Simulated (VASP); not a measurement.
Wanted: the native input for a VASP 6.6.1 run.

```yaml
Task: single point
Functional: PBE
Potentials_or_basis: VASP PAW PBE potentials, release 64 (Sr_sv, B, Pd)
Cutoff: 500 eV
k_mesh: 5 × 5 × 3
Occupations: gaussian, width 0.2 eV
Spin: no spin polarisation
Dipole_correction: no
Further_INCAR_settings: ALGO = Normal; EDIFF = 1e-06; NBANDS = 28
```

The structure of SrB3Pd2 lies in POSCAR:

```
SrB3Pd2
1.0
    3.9024620868      0.0000000000      0.0000000000
   -1.9512310434      3.3796313045      0.0000000000
    0.0000000000      0.0000000000      7.7745726615
Sr B Pd
1 3 2
Direct
    0.6666666667      0.3333333333      0.0000000000
    0.0000000000      0.0000000000      0.1174274861
    0.0000000000      0.0000000000      0.8825725139
    0.0000000000      0.0000000000      0.5000000000
    0.6666666667      0.3333333333      0.3395818277
    0.6666666667      0.3333333333      0.6604181723
```

The cell was generated, and may not be a known phase.

One way to write it, as run:

INCAR

```
SYSTEM = SrB3Pd2
PREC = Accurate ; ENCUT = 500
EDIFF = 1E-6 ; ISMEAR = 0
SIGMA = 0.2 ; LREAL = .FALSE.
LASPH = .TRUE. ; NELM = 120
ALGO = Normal ; ISIF = 2
LWAVE = .FALSE. ; LCHARG = .FALSE.
GGA = PE ; NBANDS = 28
GGA_COMPAT = .FALSE.
```

KPOINTS

```
Automatic mesh
0
G
  5 5 3
  0 0 0
```

Potentials or basis: VASP PAW PBE potentials, release 64 (Sr_sv, B, Pd).

Command:

```console
$ cat potpaw_PBE.64/Sr_sv/POTCAR potpaw_PBE.64/B/POTCAR potpaw_PBE.64/Pd/POTCAR > POTCAR
$ mpirun -np 1 vasp_std > vasp.out
```

Results of the run:

```yaml
Pressure: 0.6 GPa
Largest_force: 0.110 eV/Å
Band_gap_on_the_k_mesh: zero (an odd number of electrons rules out a gap without spin polarisation)
```

Caveat: the k points lie up to 0.37 Å⁻¹ apart, too coarse for converged energies and pressures of a metal; an odd number of electrons without spin polarisation forces a metal; a magnetic or distorted state may lie lower.

It took 34 s on 1 thread of Intel Xeon 8481C (shared host), peak memory 0.21 GiB.
